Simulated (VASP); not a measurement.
Te, 1 atom in the cell. The cell holds a slab with vacuum, 1 atom: a = 3.172 Å, b = 3.172 Å, c = 16.000 Å, α = 90.00°, β = 90.00°, γ = 120.00°. 

- Program: VASP 6.6.1
- Task: single point
- Functional: PBE
- Potentials or basis: VASP PAW PBE potentials, release 64 (Te)
- Cutoff: 400 eV
- k mesh: 15 × 15 × 1
- Occupations: fermi-dirac, width 0.05 eV
- Spin: no spin polarisation
- Dipole correction: yes
- k mesh for the DOS: 23 × 23 × 1
- Occupations for the DOS: tetrahedron
- Further INCAR settings: ALGO = Normal; EDIFF = 1e-06; NELMDL = -8

Potentials or basis: VASP PAW PBE potentials, release 64 (Te).

Launch:

```console
$ cat potpaw_PBE.64/Te/POTCAR > POTCAR
$ cp INCAR.step1 INCAR
$ cp KPOINTS.step1 KPOINTS
$ mpirun -np 1 vasp_std > vasp.out
$ cp INCAR.step2 INCAR
$ cp KPOINTS.step2 KPOINTS
$ mpirun -np 1 vasp_std > vasp.out
```

Hardware: 1 thread of Intel Xeon 8481C, with other jobs on the host.

Question: How long does it take, and how much memory?

Answer: Wall time 42 s on 1 thread of Intel Xeon 8481C, with other jobs on the host, peak memory 0.23 GiB. Counts: k points 56.
